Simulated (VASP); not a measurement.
Crystal: KTaS3.

```
K Ta S
1.0
     7.05827    0.00000    0.00000
     0.00000    7.05827    0.00000
     0.00000    0.00000    4.99095
K Ta S
2 2 6
Cartesian
  0.0000 3.5291 2.4955
  3.5291 0.0000 2.4955
  3.5291 3.5291 0.0000
  0.0000 0.0000 0.0000
  5.5500 2.0208 0.0000
  5.0374 5.5500 0.0000
  3.5291 3.5291 2.4955
  1.5083 5.0374 0.0000
  2.0208 1.5083 0.0000
  0.0000 0.0000 2.4955
```

| Property | Result |
| --- | --- |
| Program | VASP 6.6.1 |
| Task | relaxation of cell and atoms |
| Functional | PBE |
| Potentials or basis | VASP PAW PBE potentials, release 64 (K_sv, Ta_pv, S) |
| Cutoff | 600 eV |
| k mesh | 4 × 4 × 4 |
| Occupations | gaussian, width 0.1 eV |
| Spin | no spin polarisation |

At the start: pressure -6.0 GPa; volume 24.86 Å³/atom.

Task: Where does the relaxation end?

Result: Over 5 steps the energy falls by 44.7 meV/atom and the volume is 22.71 Å³/atom (-8.7 %); space group P4/mbm (No. 127, to 0.1 Å) before and after.

Step by step:
| step | energy change (eV) | largest force (eV/Å) | pressure (GPa) | volume (Å³) |
| --- | --- | --- | --- | --- |
| 1 | 0.0000 | 0.2038 | -6.05 | 248.64 |
| 2 | -0.2883 | 0.0609 | 4.72 | 216.36 |
| 3 | -0.4428 | 0.0520 | 0.05 | 227.46 |
| 4 | -0.4427 | 0.0483 | 0.20 | 227.05 |
| 5 | -0.4469 | 0.0255 | 0.17 | 227.12 |

Final structure:
```cif
data_structure
_symmetry_space_group_name_H-M 'P 1'
_symmetry_Int_Tables_number 1
_cell_length_a 6.8169
_cell_length_b 6.8169
_cell_length_c 4.8874
_cell_angle_alpha 90.000
_cell_angle_beta 90.000
_cell_angle_gamma 90.000
_cell_volume 227.12
loop_
_atom_site_label
_atom_site_type_symbol
_atom_site_fract_x
_atom_site_fract_y
_atom_site_fract_z
_atom_site_occupancy
K1 K 0.00000 0.50000 0.50000 1
K2 K 0.50000 0.00000 0.50000 1
Ta1 Ta 0.50000 0.50000 0.00000 1
Ta2 Ta 0.00000 0.00000 0.00000 1
S1 S 0.78543 0.28543 0.00000 1
S2 S 0.71457 0.78543 0.00000 1
S3 S 0.50000 0.50000 0.50000 1
S4 S 0.21457 0.71457 0.00000 1
S5 S 0.28543 0.21457 0.00000 1
S6 S 0.00000 0.00000 0.50000 1
```

Run time: the PBE cell relaxation behind this (10 atoms in its input) took 8.6 min on one MPI rank of AMD EPYC 9R45 (Zen 5). The command was `mpirun -np 1 vasp_std > vasp.out`. The host was shared, so the time is rough.
